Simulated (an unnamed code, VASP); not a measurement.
## One calculation of BaTe, two programs

File INCAR:

```
SYSTEM = BaTe
ALGO = Normal
EDIFF = 1E-7
ENCUT = 520
GGA = PE
ISIF = 2
ISMEAR = -1
LASPH = .TRUE.
LCHARG = .FALSE.
LREAL = .FALSE.
LWAVE = .FALSE.
NBANDS = 24
NELM = 100
PREC = Accurate
SIGMA = 0.02
```

The input KPOINTS:

```
k-points
0
G
  6 6 4
  0 0 0
```

File POSCAR:

```
BaTe
1.0
    5.9721823866      0.0000000000      0.0000000000
   -2.9860911933      5.1720616628      0.0000000000
    0.0000000000      0.0000000000      6.8944287859
Ba Te
2 2
Direct
    0.3333333333      0.6666666667     -0.0625000000
    0.6666666667      0.3333333333      0.4375000000
    0.3333333333      0.6666666667      0.4375000000
    0.6666666667      0.3333333333      0.9375000000
```

Input for the unnamed code:

```yaml
crystal:
  lattice:
    - [5.9721823866, 0.0, 0.0]
    - [-2.9860911933, 5.1720616628, 0.0]
    - [0.0, 0.0, 6.8944287859]
  atoms:
    - { symbol: Ba, position: [0.3333333333, 0.6666666667, -0.0625] }
    - { symbol: Ba, position: [0.6666666667, 0.3333333333, 0.4375] }
    - { symbol: Te, position: [0.3333333333, 0.6666666667, 0.4375] }
    - { symbol: Te, position: [0.6666666667, 0.3333333333, 0.9375] }
kpoints:
  mp_grid: { grid: [6, 6, 4] }
  band_path:
    path:
      - [0.0, 0.0, 0.0]
      - [0.5, 0.0, 0.0]
      - [0.3333333333, 0.3333333333, 0.0]
      - [0.0, 0.0, 0.5]
      - [0.5, 0.0, 0.5]
      - [0.3333333333, 0.3333333333, 0.5]
    npoints: 1
hamiltonian:
  xc: pbe
scf:
  occupations: { method: fermi_dirac, width: 0.02 }
  n_extra_bands: 5
output:
  forces: true
  stress: true
  eigenvalues: true
```

Change from the starting cell: uniaxial_z strain -1.6%.

Alike in both runs: task single point; functional PBE; k mesh 6 × 6 × 4; occupations fermi-dirac, width 0.02 eV; no spin polarisation.

|  | VASP | unnamed code |
| --- | --- | --- |
| version | VASP 6.6.1 | unnamed code |
| potentials or method | VASP PAW PBE potentials, release 64 (Ba_sv, Te) | plane waves, PAW |
| plane-wave cutoff (eV) | 520 | 420 |
| valence electrons in the cell | 32 | 52 |

The unnamed code gave:

- gap on the k mesh at the Fermi level (eV): 1.91
- pressure (GPa): 0.4
- traceless stress, the component that is largest in VASP (GPa): 0.59

What did VASP give for the same quantities?

gap on the k mesh at the Fermi level (eV): 1.83; pressure (GPa): 0.7; traceless stress, the component that is largest in VASP (GPa): 0.68.

The functional is the same, so the differences come from potentials, cutoffs and numerics. VASP's potentials hold 32 valence electrons a cell and the unnamed code's 52, so a difference there can come from the potentials and not from the codes.

Neither program's run includes spin-orbit coupling.
